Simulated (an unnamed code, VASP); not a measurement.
# LiSi3N2: VASP beside the unnamed code

```
Li Si N
1.0
     4.92443   -2.14419    0.00000
     4.92443    2.14419    0.00000
    -0.64158    0.00000    3.19943
Li Si N
1 3 2
Direct
  0.00000 0.00000 0.00000
  0.14665 0.14665 0.58916
  0.50000 0.50000 0.00000
  0.85335 0.85335 0.41084
  0.33578 0.33578 0.42138
  0.66422 0.66422 0.57862
```

Change from the starting cell: species swapped into the Li2HfO3 type (C2/m, No. 12).

Alike in both runs: task relaxation of cell and atoms; functional PBE; k mesh 4 × 4 × 6; occupations gaussian, width 0.1 eV; no spin polarisation.

```csv
,VASP,unnamed code
version,VASP 6.6.1,unnamed code
potentials or method,"VASP PAW PBE potentials, release 64 (Li_sv, Si, N)","scalar-relativistic, plane waves, PAW"
plane-wave cutoff (eV),600,420
valence electrons in the cell,25,25
```

The unnamed code gave:

* gap on the k mesh at the Fermi level, each at its own relaxed structure (eV): none
* relaxed volume (Å³/atom): 14.54
* relaxed length of the cell vector where the two differ most in proportion (Å): 6.915

Problem. Estimate VASP's values.

Solution. gap on the k mesh at the Fermi level, each at its own relaxed structure (eV): none; relaxed volume (Å³/atom): 14.22; relaxed length of the cell vector where the two differ most in proportion (Å): 6.804.

A gap of «none» marks a metal or a gap that the smearing closes.

The k mesh is coarse, so the values compare programs but aren't converged. Noted on VASP's run: the cutoff is under 1.25 times that of the potentials, so the pressure is a little rough; the volume moved by over 15 %.

Wall times: PBE cell relaxation in the unnamed code, 4.1 min on one thread of AMD EPYC (Zen 3). Each time covers all that its run computed. The hosts were shared with other jobs. The unnamed code was a development build.
